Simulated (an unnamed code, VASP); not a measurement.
**Al2Cu: VASP beside the unnamed code**

File INCAR:

```
SYSTEM = Al2Cu
PREC = Accurate
ENCUT = 600
EDIFF = 1E-6
ISMEAR = 0
SIGMA = 0.15
LREAL = .False.
LASPH = .True.
NELM = 120
ALGO = Normal
ISIF = 2
LWAVE = .False.
LCHARG = .False.
GGA = RP
NBANDS = 26
GGA_COMPAT = .False.
```

Contents of KPOINTS:

```
Automatic mesh
0
Gamma
  12 12 12
  0 0 0
```

The input POSCAR:

```
Al2Cu
1.0
   -2.9354032152      2.9354032152      2.4049931884
    2.9354032152     -2.9354032152      2.4049931884
    2.9354032152      2.9354032152     -2.4049931884
Al Cu
4 2
Direct
    0.1587211842      0.6587211842      0.8174423684
    0.6587211842      0.8412788158      0.5000000000
    0.8412788158      0.3412788158      0.1825576316
    0.3412788158      0.1587211842      0.5000000000
    0.7500000000      0.7500000000      0.0000000000
    0.2500000000      0.2500000000      0.0000000000
```

Input for the unnamed code:

```yaml
crystal:
  lattice:
    - [-2.9354032152, 2.9354032152, 2.4049931884]
    - [2.9354032152, -2.9354032152, 2.4049931884]
    - [2.9354032152, 2.9354032152, -2.4049931884]
  atoms:
    - { symbol: Al, position: [0.1587211842, 0.6587211842, 0.8174423684] }
    - { symbol: Al, position: [0.6587211842, 0.8412788158, 0.5] }
    - { symbol: Al, position: [0.8412788158, 0.3412788158, 0.1825576316] }
    - { symbol: Al, position: [0.3412788158, 0.1587211842, 0.5] }
    - { symbol: Cu, position: [0.75, 0.75, 0.0] }
    - { symbol: Cu, position: [0.25, 0.25, 0.0] }
basis:
  ecutrho_ratio: 6
kpoints:
  mp_grid: { grid: [12, 12, 12] }
hamiltonian:
  xc: rpbe
scf:
  occupations: { method: gaussian, width: 0.15 }
output:
  forces: true
  eigenvalues: true
  stress: true
```

Alike in both runs: task single point; functional RPBE; k mesh 12 × 12 × 12; occupations gaussian, width 0.15 eV; no spin polarisation.

|  | VASP | unnamed code |
| --- | --- | --- |
| version | VASP 6.6.1 | unnamed code |
| potentials or method | VASP PAW PBE potentials, release 64 (Al, Cu) | scalar-relativistic, plane waves, PAW |
| plane-wave cutoff (eV) | 600 | 420 |
| valence electrons in the cell | 34 | 50 |

```tsv
	VASP	unnamed code	unnamed code less VASP
gap on the k mesh at the Fermi level (eV)	none	none	-
pressure (GPa)	12.0	11.9	-0.10
traceless stress, the component that is largest in VASP (GPa)	-1.80	-1.86	-0.053
rms of the force components (eV/Å)	0.021	0.018	-0.0030
```

VASP's potentials were made for PBE, not for RPBE. Atom by atom the forces differ by 0.003 eV/Å (rms over components). A gap of «none» marks a metal or a gap that the smearing closes. VASP's potentials hold 34 valence electrons a cell and the unnamed code's 50, so a difference there can come from the potentials and not from the codes.

Run times:

|  | VASP | unnamed code |
| --- | --- | --- |
| wall time | not given | 12 s |
| run on | 1 core | 2 threads |
| processor | virtual AMD Turin | Arm Neoverse V2 |
| launch command | `mpirun -np 1 vasp_std > vasp.out` | `dft run input.yaml --threads 2 --pin off --max-ram 5120MiB --backend cpu --events-out ev --progress --plain --runs-dir out` |

Each run was timed once on a shared host, so it is rough. A run may also have computed things that aren't shown. The unnamed code was a development build. These times show the scale of the cost.
